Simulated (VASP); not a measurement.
Here is a VASP 6.6.1 calculation.

File INCAR:

```
PREC = Accurate ; ENCUT = 520
EDIFF = 1E-6 ; ISMEAR = 0
SIGMA = 0.05 ; LREAL = False
LASPH = True ; NELM = 150
ALGO = Normal ; ISIF = 2
LWAVE = False ; LCHARG = False
ISPIN = 2 ; MAGMOM = 0 0 0 0 0 0 2
LORBIT = 11 ; LDIPOL = True
IDIPOL = 3 ; DIPOL = 0.5 0.5 0.332
GGA = PE ; IBRION = 2
NSW = 36 ; EDIFFG = -0.025
KPAR = 4
```

KPOINTS

```
regular mesh
0
Gamma
  7 5 1
```

The input POSCAR:

```
Si6C
1.0
    3.8675355695      0.0000000000      0.0000000000
    0.0000000000      5.4695212554      0.0000000000
    0.0000000000      0.0000000000     19.2238421873
Si C
6 1
Selective dynamics
Direct
    0.5000000000      0.0000000000      0.2080749499  F F F
    0.0000000000      0.2500000000      0.2080749499  F F F
    0.0000000000      0.5024402184      0.3062861000  F F F
    0.5000000000      0.7475597816      0.3062861000  F F F
    0.5000000000      0.0098635014      0.4017845190  F F F
    0.0000000000      0.2401364986      0.4017845190  F F F
    1.0000000000      0.1765301681      0.4889090009  F F T
```

Potentials or basis: VASP PAW PBE potentials, release 64 (Si, C).

The run is started by

```console
$ cat potpaw_PBE.64/Si/POTCAR potpaw_PBE.64/C/POTCAR > POTCAR
$ mpirun -np 4 vasp_std > vasp.out
```

Q: Estimate the energy gained by relaxing.

A: 14.6 meV/atom.

Q: Estimate the net moment.

A: -0.30 μB per cell.

Q: Estimate the site moments.

A: Si +0.07, -0.15, -0.00, -0.02, -0.01 (each value once); C +0.02 μB.

Final structure:
```cif
data_structure
_symmetry_space_group_name_H-M 'P 1'
_symmetry_Int_Tables_number 1
_cell_length_a 3.8675
_cell_length_b 5.4695
_cell_length_c 19.2238
_cell_angle_alpha 90.000
_cell_angle_beta 90.000
_cell_angle_gamma 90.000
_cell_volume 406.65
loop_
_atom_site_label
_atom_site_type_symbol
_atom_site_fract_x
_atom_site_fract_y
_atom_site_fract_z
_atom_site_occupancy
Si1 Si 0.50000 0.00000 0.20807 1
Si2 Si 0.00000 0.25000 0.20807 1
Si3 Si 0.00000 0.50244 0.30629 1
Si4 Si 0.50000 0.74756 0.30629 1
Si5 Si 0.50000 0.00986 0.40178 1
Si6 Si 0.00000 0.24014 0.40178 1
C1 C 0.00000 0.17653 0.49395 1
```

Caveat: a moment this small can come from the mesh or the smearing.

Cost: the PBE relaxation behind this (7 atoms in its input) needed 3.9 min on 4 MPI ranks of Intel Xeon 6975P-C (Granite Rapids). The host was shared, so the time is rough.
